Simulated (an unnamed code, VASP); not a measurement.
**Si4Ge: VASP beside the unnamed code**

Contents of INCAR:

```
SYSTEM = Si4Ge
  PREC = Accurate
  ENCUT = 600
  EDIFF = 1E-7
  ISMEAR = 0
  SIGMA = 0.1
  LREAL = .FALSE.
  LASPH = .TRUE.
  NELM = 100
  ALGO = Normal
  ISIF = 3
  LWAVE = .FALSE.
  LCHARG = .FALSE.
  GGA = PE
  IBRION = 2
  NSW = 90
  EDIFFG = -0.04
```

File KPOINTS:

```
regular mesh
0
G
  4 4 4
  0 0 0
```

File POSCAR:

```
Si4Ge
1.0
   -2.7345146700      2.7345146700      2.7345146700
    2.7345146700     -2.7345146700      2.7345146700
    2.7345146700      2.7345146700     -2.7345146700
Si Ge
4 1
Direct
    0.0000000000      0.0000000000      0.5000000000
    0.0000000000      0.5000000000      0.0000000000
    0.5000000000      0.0000000000      0.0000000000
    0.5000000000      0.5000000000      0.5000000000
    0.0000000000      0.0000000000      0.0000000000
```

Input for the unnamed code:

```yaml
crystal:
  lattice:
    - [-2.73451467, 2.73451467, 2.73451467]
    - [2.73451467, -2.73451467, 2.73451467]
    - [2.73451467, 2.73451467, -2.73451467]
  atoms:
    - { symbol: Si, position: [0.0, 0.0, 0.5] }
    - { symbol: Si, position: [0.0, 0.5, 0.0] }
    - { symbol: Si, position: [0.5, 0.0, 0.0] }
    - { symbol: Si, position: [0.5, 0.5, 0.5] }
    - { symbol: Ge, position: [0.0, 0.0, 0.0] }
basis:
  ecutwfc: 420
kpoints:
  mp_grid: { grid: [4, 4, 4] }
hamiltonian:
  xc: pbe
scf:
  occupations: { method: gaussian, width: 0.1 }
  lower_state_search: "off"
output:
  forces: true
  stress: true
  eigenvalues: true
relax:
  adjacent_minimum: "off"
  f_tol: 0.04
  max_steps: 70
  cell: { stress_tol: 0.4 }
```

Change from the starting cell: species swapped into the CrGa4 type (Im-3m, No. 229).

Alike in both runs: task relaxation of cell and atoms; functional PBE; k mesh 4 × 4 × 4; occupations gaussian, width 0.1 eV; no spin polarisation.

|  | VASP | unnamed code |
| --- | --- | --- |
| version | VASP 6.6.1 | unnamed code |
| potentials or method | VASP PAW PBE potentials, release 64 (Si, Ge_d), cutoff 600 eV | scalar-relativistic, plane waves, PAW |
| valence electrons in the cell | 30 | 30 |

The unnamed code gave:

| Quantity | Value |
| --- | --- |
| gap on the k mesh at the Fermi level, each at its own relaxed structure (eV) | none |
| relaxed volume (Å³/atom) | 18.75 |
| relaxed length of the cell vector where the two differ most in proportion (Å) | 4.957 |

Q: Estimate VASP's values.

A: gap on the k mesh at the Fermi level, each at its own relaxed structure (eV): none; relaxed volume (Å³/atom): 18.84; relaxed length of the cell vector where the two differ most in proportion (Å): 4.965.

A gap of «none» marks a metal or a gap that the smearing closes.

The k mesh is coarse, so the values compare programs but aren't converged. Noted on VASP's run: the volume moved by over 15 %.

Run times:

|  | VASP | unnamed code |
| --- | --- | --- |
| wall time | not given | 5.2 s |
| run on | 1 core | 1 thread |
| processor | Intel Xeon 8259CL | Arm Neoverse V2 |
| launch command | `mpirun -np 1 vasp_std > vasp.out` | `dft run input.yaml --threads 1 --pin off --max-ram 2048MiB --backend cpu --events-out ev --progress --plain --runs-dir out` |

Each run was timed once on a shared host, so it is rough. The unnamed code's time covers its whole relaxation, of 5 steps. The unnamed code was a development build. These times show the scale of the cost.
